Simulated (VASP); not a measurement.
# SrVO3 (Pm-3m) in VASP: a series of runs

The runs below take SrVO3 through single point, with PBE.

All numbers are computed with VASP 6.6.1; they aren't measurements. Logs are shortened: lines on timing, memory, paths and dates and some standing lists are left out, and cuts for length are marked.

### 1 The cell of the first run

Symmetry: Pm-3m, No. 221, cubic system. The conventional cell has a = 3.859 Å, b = 3.859 Å, c = 3.859 Å, α = 90.00°, β = 90.00°, γ = 90.00°. Sr (site symmetry m-3m) has 12 O at 2.73 Å and 8 V at 3.34 Å within 3.6 Å. V (site symmetry m-3m) has 6 O at 1.93 Å within 2.6 Å. O (site symmetry 4/mmm) has 2 V at 1.93 Å within 2.6 Å.

### 2 Single point, PBE

INCAR

```
SYSTEM = SrVO3
PREC = Accurate
ENCUT = 600
EDIFF = 1E-6
ISMEAR = 0
SIGMA = 0.1
LREAL = .FALSE.
LASPH = .TRUE.
NELM = 120
ALGO = Normal
ISIF = 2
LWAVE = .FALSE.
LCHARG = .FALSE.
GGA = PE
NBANDS = 28
GGA_COMPAT = .FALSE.
```

KPOINTS

```
regular mesh
0
G
  10 10 10
  0 0 0
```

POSCAR

```
SrVO3
1.0
    3.8585529878      0.0000000000      0.0000000000
    0.0000000000      3.8585529878      0.0000000000
    0.0000000000      0.0000000000      3.8585529878
Sr V O
1 1 3
Direct
    0.0000000000      0.0000000000      0.0000000000
    0.5000000000      0.5000000000      0.5000000000
    0.5000000000      0.5000000000      0.0000000000
    0.0000000000      0.5000000000      0.5000000000
    0.5000000000      0.0000000000      0.5000000000
```

Potentials or basis: VASP PAW PBE potentials, release 64 (Sr_sv, V_sv, O).

Launch:

```console
$ cat potpaw_PBE.64/Sr_sv/POTCAR potpaw_PBE.64/V_sv/POTCAR potpaw_PBE.64/O/POTCAR > POTCAR
$ mpirun -np 1 vasp_std > vasp.out
```

OUTCAR:

```text
SYSTEM = SrVO3
   PREC = Accurate
   ENCUT = 600
   EDIFF = 1E-6
   ISMEAR = 0
   LREAL = .FALSE.
   LASPH = .TRUE.
   NELM = 120
   ISIF = 2
   GGA = PE

 ion  position               nearest neighbor table
   1  0.000  0.000  0.000-   3 2.73   4 2.73   5 2.73   4 2.73   5 2.73   3 2.73   4 2.73   4 2.73
                             3 2.73   5 2.73   5 2.73   3 2.73   2 3.34   2 3.34   2 3.34   2 3.34
   2  0.500  0.500  0.500-   3 1.93   4 1.93   5 1.93   3 1.93   5 1.93   4 1.93   1 3.34   1 3.34
                             1 3.34   1 3.34   1 3.34   1 3.34   1 3.34   1 3.34
   3  0.500  0.500  0.000-   2 1.93   2 1.93   1 2.73   1 2.73   1 2.73   1 2.73
   4  0.000  0.500  0.500-   2 1.93   2 1.93   1 2.73   1 2.73   1 2.73   1 2.73
   5  0.500  0.000  0.500-   2 1.93   2 1.93   1 2.73   1 2.73   1 2.73   1 2.73

  LATTYP: Found a simple cubic cell.
 ALAT       =     3.8585529878

  Lattice vectors:

 A1 = (   3.8585529878,   0.0000000000,   0.0000000000)
 A2 = (   0.0000000000,   3.8585529878,   0.0000000000)
 A3 = (   0.0000000000,   0.0000000000,   3.8585529878)

Analysis of symmetry for initial positions (statically):
=====================================================================
 Subroutine PRICEL returns:
 Original cell was already a primitive cell.

 Routine SETGRP: Setting up the symmetry group for a
 simple cubic supercell.

 Subroutine GETGRP returns: Found 48 space group operations
 (whereof 48 operations were pure point group operations)
 out of a pool of 48 trial point group operations.

The static configuration has the point symmetry O_h .

Analysis of symmetry for dynamics (positions and initial velocities):
=====================================================================
 Subroutine PRICEL returns:
 Original cell was already a primitive cell.

 Routine SETGRP: Setting up the symmetry group for a
 simple cubic supercell.

 Subroutine GETGRP returns: Found 48 space group operations
 (whereof 48 operations were pure point group operations)
 out of a pool of 48 trial point group operations.

The dynamic configuration has the point symmetry O_h .

 Subroutine INISYM returns: Found 48 space group operations
 (whereof 48 operations are pure point group operations),
 and found     1 'primitive' translations

----------------------------------------------------------------------------------------

[... 99 lines left out ...]
   LREAL  =      F    real-space projection
   EDIFFG = 0.1E-04   stopping-criterion for IOM
   NSW    =      0    number of steps for IOM
   IBRION =     -1    ionic relax: 0-MD 1-quasi-New 2-CG
   NFREE  =      0    steps in history (QN), initial steepest desc. (CG)
   ISIF   =      2    stress and relaxation
   ISYM   =      2    0-nonsym 1-usesym 2-fastsym
   POTIM  = 0.5000    time-step for ionic-motion
   TEBEG  =    0.0;   TEEND  =   0.0 temperature during run
   PSTRESS=    0.0 pullay stress
   NELECT =      41.0000    total number of electrons
   NUPDOWN=      -1.0000    fix difference up-down
   EMIN   =  10.00;   EMAX   =-10.00  energy-range for DOS
   EFERMI =   0.00;   METHOD = LEGACY
   ISMEAR =     0;   SIGMA  =   0.10  broadening in eV -4-tet -1-fermi 0-gaus
   EFERMI_NEDOS =   21; number of points for ismear=-14 and -15
   IALGO  =     38    algorithm
   IMIX   =      4    mixing-type and parameters
     AMIX     =   0.40;   BMIX     =  1.00
     AMIX_MAG =   1.60;   BMIX_MAG =  1.00
  volume/ion in A,a.u.               =      11.49        77.54
  Fermi-wavevector in a.u.,A,eV,Ry     =   1.463002  2.764673 29.121576  2.140375
  Thomas-Fermi vector in A             =   2.579149
   LORBIT       =      0    0 simple, 1 ext, 2 COOP (PROOUT), +10 PAW based schemes
   GGA     = PE    functional components
   LHFCALC =     F    Hartree Fock is set to
   AEXX    =    0.0000 exact exchange contribution
   IVDW    =     0    specifies the selected vdW correction
   LEPSILON=     F    determine dielectric tensor
   LRPA    =     F    only Hartree local field effects (RPA)
 non-spin polarized calculation
 Gauss-broadening in eV      SIGMA  =   0.10
  energy-cutoff  :      600.00
  volume of cell :       57.45
 maximum number of plane-waves:      1936
 NGX is ok and might be reduce to    32
   NGX = 15   NGY = 15   NGZ = 15

 number of electron      40.9999991 magnetization

 Free energy of the ion-electron system (eV)
  ---------------------------------------------------
  ext. energy  EPLUGINS =         0.00000000
  ---------------------------------------------------
  free energy    TOTEN  =       -39.28293190 eV

  energy without entropy =      -39.26770448  energy(sigma->0) =      -39.27531819

 E-fermi :   6.1260     XC(G=0): -11.4995

 val. band max:        6.1033439109   @ k =   0.2000   0.1000   0.1000
 cond. band min:       6.1267991922   @ k =   0.3000   0.2000   0.1000
 fundamental gap:      0.0234552812
 Fermi energy:         6.1259937027

 k-point     1 :       0.0000    0.0000    0.0000
  band No.  band energies     occupation
      1     -59.7159      2.00000
      2     -33.5439      2.00000
      3     -33.5439      2.00000
      4     -33.5439      2.00000
      5     -28.4183      2.00000
      6     -13.5298      2.00000
[... 733 lines left out ...]
     27      11.3275      0.00000
     28      12.5095      0.00000

 [... further k-points ...]

------------------------ aborting loop because EDIFF is reached ----------------------------------------

  FORCE on cell =-STRESS in cart. coord.  units (eV):
  Direction    XX          YY          ZZ          XY          YZ          ZX
  --------------------------------------------------------------------------------------
  -------------------------------------------------------------------------------------
  Total        0.2207394      0.2207394      0.2207394     -0.0000000     -0.0000000      0.0000000
  in kB        6.1562605      6.1562605      6.1562605     -0.0000000     -0.0000000      0.0000000
  external PRESSURE =       6.1562605 kB  Pullay stress =       0.0000000 kB

 VOLUME and BASIS-vectors are now :
 -----------------------------------------------------------------------------
  energy-cutoff  :      600.00
  volume of cell :       57.45
      direct lattice vectors                 reciprocal lattice vectors
     3.858552988  0.000000000  0.000000000     0.259164511  0.000000000  0.000000000
     0.000000000  3.858552988  0.000000000     0.000000000  0.259164511  0.000000000
     0.000000000  0.000000000  3.858552988     0.000000000  0.000000000  0.259164511

 POSITION                                       TOTAL-FORCE (eV/Angst)
 -----------------------------------------------------------------------------------
      0.00000      0.00000      0.00000         0.000000      0.000000      0.000000
      1.92928      1.92928      1.92928         0.000000      0.000000      0.000000
      1.92928      1.92928      0.00000         0.000000      0.000000      0.000000
      0.00000      1.92928      1.92928         0.000000      0.000000      0.000000
      1.92928      0.00000      1.92928         0.000000      0.000000      0.000000
 -----------------------------------------------------------------------------------
    total drift:                                0.000000     -0.000000     -0.000000

  FREE ENERGIE OF THE ION-ELECTRON SYSTEM (eV)
  ---------------------------------------------------
  free  energy   TOTEN  =       -39.2829319029 eV

  energy  without entropy=      -39.2677044766  energy(sigma->0) =      -39.27531819
```

OSZICAR:

```text
N       E                     dE             d eps       ncg     rms          rms(c)
DAV:   1     0.460477521564E+03    0.46048E+03   -0.25467E+04  3136   0.170E+03
DAV:   2    -0.206381322252E+02   -0.48112E+03   -0.46615E+03  3684   0.460E+02
DAV:   3    -0.489862656466E+02   -0.28348E+02   -0.28133E+02  3404   0.119E+02
DAV:   4    -0.498306972960E+02   -0.84443E+00   -0.84081E+00  5464   0.171E+01
DAV:   5    -0.498370127947E+02   -0.63155E-02   -0.63084E-02  3760   0.140E+00    0.366E+01
DAV:   6    -0.410142415107E+02    0.88228E+01   -0.72000E+01  3688   0.640E+01    0.182E+01
DAV:   7    -0.400462694560E+02    0.96797E+00   -0.26703E+01  3488   0.470E+01    0.172E+01
DAV:   8    -0.393452510465E+02    0.70102E+00   -0.19564E+00  3660   0.123E+01    0.693E+00
DAV:   9    -0.393349066650E+02    0.10344E-01   -0.73745E-01  4124   0.717E+00    0.243E+00
DAV:  10    -0.392831661052E+02    0.51741E-01   -0.26545E-01  3404   0.504E+00    0.608E-01
DAV:  11    -0.392863302352E+02   -0.31641E-02   -0.26373E-02  3772   0.149E+00    0.718E-01
DAV:  12    -0.392829069753E+02    0.34233E-02   -0.12248E-02  3560   0.108E+00    0.467E-02
DAV:  13    -0.392829595882E+02   -0.52613E-04   -0.61731E-04  3512   0.154E-01    0.446E-02
DAV:  14    -0.392829327006E+02    0.26888E-04   -0.60611E-05  4324   0.604E-02    0.125E-02
DAV:  15    -0.392829338642E+02   -0.11636E-05   -0.29438E-05  4136   0.404E-02    0.123E-02
DAV:  16    -0.392829319875E+02    0.18767E-05   -0.71597E-06  3060   0.233E-02    0.269E-03
DAV:  17    -0.392829319029E+02    0.84535E-07   -0.47453E-07  1920   0.555E-03
   1 F= -.39282932E+02 E0= -.39275318E+02  d E =-.152274E-01
```

stdout:

```text
POSCAR found type information on POSCAR SrV O
 POSCAR found :  3 types and       5 ions
 scaLAPACK will be used
 LDA part: xc-table for (Slater+PW92), standard interpolation
 POSCAR, INCAR and KPOINTS ok, starting setup
 FFT: planning ... GRIDC
 FFT: planning ... GRID_SOFT
 FFT: planning ... GRID
 WAVECAR not read
 entering main loop
```

Wall time 88 s (1 thread of Intel Xeon 8481C, shared host); peak memory 0.25 GiB.

What came out:

```yaml
Free_energy: -39.2829 eV
Pressure: 0.6 GPa
Band_gap_on_the_k_mesh: zero (an odd number of electrons rules out a gap without spin polarisation)
```

Caveat: an odd number of electrons without spin polarisation forces a metal; a magnetic or distorted state may lie lower; the run has no spin polarisation; semilocal functionals often make such compounds metallic where correlation or magnetic order opens a gap, which also shifts bond lengths. With open d or f shells a metallic result of PBE can be an artefact of self-interaction; +U or a hybrid may open a gap.

### 3 Single point, PBE

INCAR

```
  ALGO = Normal
  EDIFF = 1E-6
  ENCUT = 600
  GGA = PE
  GGA_COMPAT = F
  ISIF = 2
  ISMEAR = 0
  LASPH = T
  LCHARG = T
  LELF = T
  LREAL = F
  LVHAR = T
  LWAVE = F
  NBANDS = 28
  NELM = 120
  PREC = Accurate
  SIGMA = 0.1
```

KPOINTS

```
k-points
0
Gamma
  10 10 10
```

POSCAR is that of step 2.

Potentials or basis: VASP PAW PBE potentials, release 64 (Sr_sv, V_sv, O).

Launch:

```console
$ cat potpaw_PBE.64/Sr_sv/POTCAR potpaw_PBE.64/V_sv/POTCAR potpaw_PBE.64/O/POTCAR > POTCAR
$ mpirun -np 1 vasp_std > vasp.out
```

OUTCAR:

```text
EDIFF = 1E-6
   ENCUT = 600
   GGA = PE
   ISIF = 2
   ISMEAR = 0
   LASPH = T
   LREAL = F
   NELM = 120
   PREC = Accurate

 ion  position               nearest neighbor table
   1  0.000  0.000  0.000-   3 2.73   4 2.73   5 2.73   4 2.73   5 2.73   3 2.73   4 2.73   4 2.73
                             3 2.73   5 2.73   5 2.73   3 2.73   2 3.34   2 3.34   2 3.34   2 3.34
   2  0.500  0.500  0.500-   3 1.93   4 1.93   5 1.93   3 1.93   5 1.93   4 1.93   1 3.34   1 3.34
                             1 3.34   1 3.34   1 3.34   1 3.34   1 3.34   1 3.34
   3  0.500  0.500  0.000-   2 1.93   2 1.93   1 2.73   1 2.73   1 2.73   1 2.73
   4  0.000  0.500  0.500-   2 1.93   2 1.93   1 2.73   1 2.73   1 2.73   1 2.73
   5  0.500  0.000  0.500-   2 1.93   2 1.93   1 2.73   1 2.73   1 2.73   1 2.73

  LATTYP: Found a simple cubic cell.
 ALAT       =     3.8585529878

  Lattice vectors:

 A1 = (   3.8585529878,   0.0000000000,   0.0000000000)
 A2 = (   0.0000000000,   3.8585529878,   0.0000000000)
 A3 = (   0.0000000000,   0.0000000000,   3.8585529878)

Analysis of symmetry for initial positions (statically):
=====================================================================
 Subroutine PRICEL returns:
 Original cell was already a primitive cell.

 Routine SETGRP: Setting up the symmetry group for a
 simple cubic supercell.

 Subroutine GETGRP returns: Found 48 space group operations
 (whereof 48 operations were pure point group operations)
 out of a pool of 48 trial point group operations.

The static configuration has the point symmetry O_h .

Analysis of symmetry for dynamics (positions and initial velocities):
=====================================================================
 Subroutine PRICEL returns:
 Original cell was already a primitive cell.

 Routine SETGRP: Setting up the symmetry group for a
 simple cubic supercell.

[... 128 lines left out ...]
   IMIX   =      4    mixing-type and parameters
     AMIX     =   0.40;   BMIX     =  1.00
     AMIX_MAG =   1.60;   BMIX_MAG =  1.00
  volume/ion in A,a.u.               =      11.49        77.54
  Fermi-wavevector in a.u.,A,eV,Ry     =   1.463002  2.764673 29.121576  2.140375
  Thomas-Fermi vector in A             =   2.579149
   LORBIT       =      0    0 simple, 1 ext, 2 COOP (PROOUT), +10 PAW based schemes
   GGA     = PE    functional components
   LHFCALC =     F    Hartree Fock is set to
   AEXX    =    0.0000 exact exchange contribution
   IVDW    =     0    specifies the selected vdW correction
   LEPSILON=     F    determine dielectric tensor
   LRPA    =     F    only Hartree local field effects (RPA)
 non-spin polarized calculation
 Gauss-broadening in eV      SIGMA  =   0.10
  energy-cutoff  :      600.00
  volume of cell :       57.45
 maximum number of plane-waves:      1936
 NGX is ok and might be reduce to    32
   NGX = 15   NGY = 15   NGZ = 15

 number of electron      40.9999991 magnetization

 Free energy of the ion-electron system (eV)
  ---------------------------------------------------
  ext. energy  EPLUGINS =         0.00000000
  ---------------------------------------------------
  free energy    TOTEN  =       -39.28293190 eV

  energy without entropy =      -39.26770448  energy(sigma->0) =      -39.27531819

 E-fermi :   6.1260     XC(G=0): -11.4995

 val. band max:        6.1033439109   @ k =   0.2000   0.1000   0.1000
 cond. band min:       6.1267991922   @ k =   0.3000   0.2000   0.1000
 fundamental gap:      0.0234552812
 Fermi energy:         6.1259937027

 k-point     1 :       0.0000    0.0000    0.0000
  band No.  band energies     occupation
      1     -59.7159      2.00000
      2     -33.5439      2.00000
      3     -33.5439      2.00000
      4     -33.5439      2.00000
      5     -28.4183      2.00000
      6     -13.5298      2.00000
[... 733 lines left out ...]
     27      11.3275      0.00000
     28      12.5095      0.00000

 [... further k-points ...]

------------------------ aborting loop because EDIFF is reached ----------------------------------------

  FORCE on cell =-STRESS in cart. coord.  units (eV):
  Direction    XX          YY          ZZ          XY          YZ          ZX
  --------------------------------------------------------------------------------------
  -------------------------------------------------------------------------------------
  Total        0.2207394      0.2207394      0.2207394     -0.0000000     -0.0000000      0.0000000
  in kB        6.1562605      6.1562605      6.1562605     -0.0000000     -0.0000000      0.0000000
  external PRESSURE =       6.1562605 kB  Pullay stress =       0.0000000 kB

 VOLUME and BASIS-vectors are now :
 -----------------------------------------------------------------------------
  energy-cutoff  :      600.00
  volume of cell :       57.45
      direct lattice vectors                 reciprocal lattice vectors
     3.858552988  0.000000000  0.000000000     0.259164511  0.000000000  0.000000000
     0.000000000  3.858552988  0.000000000     0.000000000  0.259164511  0.000000000
     0.000000000  0.000000000  3.858552988     0.000000000  0.000000000  0.259164511

 POSITION                                       TOTAL-FORCE (eV/Angst)
 -----------------------------------------------------------------------------------
      0.00000      0.00000      0.00000         0.000000      0.000000      0.000000
      1.92928      1.92928      1.92928         0.000000      0.000000      0.000000
      1.92928      1.92928      0.00000         0.000000      0.000000      0.000000
      0.00000      1.92928      1.92928         0.000000      0.000000      0.000000
      1.92928      0.00000      1.92928         0.000000      0.000000      0.000000
 -----------------------------------------------------------------------------------
    total drift:                                0.000000     -0.000000     -0.000000

  FREE ENERGIE OF THE ION-ELECTRON SYSTEM (eV)
  ---------------------------------------------------
  free  energy   TOTEN  =       -39.2829319029 eV

  energy  without entropy=      -39.2677044766  energy(sigma->0) =      -39.27531819
```

Run time: 87 s. Hardware: 1 thread of Intel Xeon 8481C, shared host; peak memory 0.25 GiB.

Results:

| Item | Value |
| --- | --- |
| Free energy | -39.2829 eV |
| Pressure | 0.6 GPa |
| Band gap on the k mesh | zero (an odd number of electrons rules out a gap without spin polarisation) |

Levels at points of the mesh, in eV from the Fermi level:
```csv
k point,band 16,band 17,band 18,band 19,band 20,band 21,band 22,band 23,band 24,band 25
"(0.00, 0.00, 0.00)",-3.17,-3.17,-2.36,-2.36,-2.36,-0.91,-0.91,-0.91,1.27,1.27
"(0.50, 0.00, 0.00)",-4.47,-4.47,-4.01,-2.80,-2.80,-0.79,0.97,0.97,1.28,3.53
"(0.50, 0.50, 0.00)",-4.99,-4.05,-3.56,-3.56,-2.07,0.95,0.95,1.31,2.27,5.40
"(0.50, 0.50, 0.50)",-5.81,-5.81,-1.97,-1.97,-1.97,1.53,1.53,1.53,5.22,5.22
```

Caveat: an odd number of electrons without spin polarisation forces a metal; a magnetic or distorted state may lie lower; the run has no spin polarisation; semilocal functionals often make such compounds metallic where correlation or magnetic order opens a gap, which also shifts bond lengths. With open d or f shells a metallic result of PBE can be an artefact of self-interaction; +U or a hybrid may open a gap.

The gap in the log of VASP goes by the Fermi energy; the results here count the filled bands.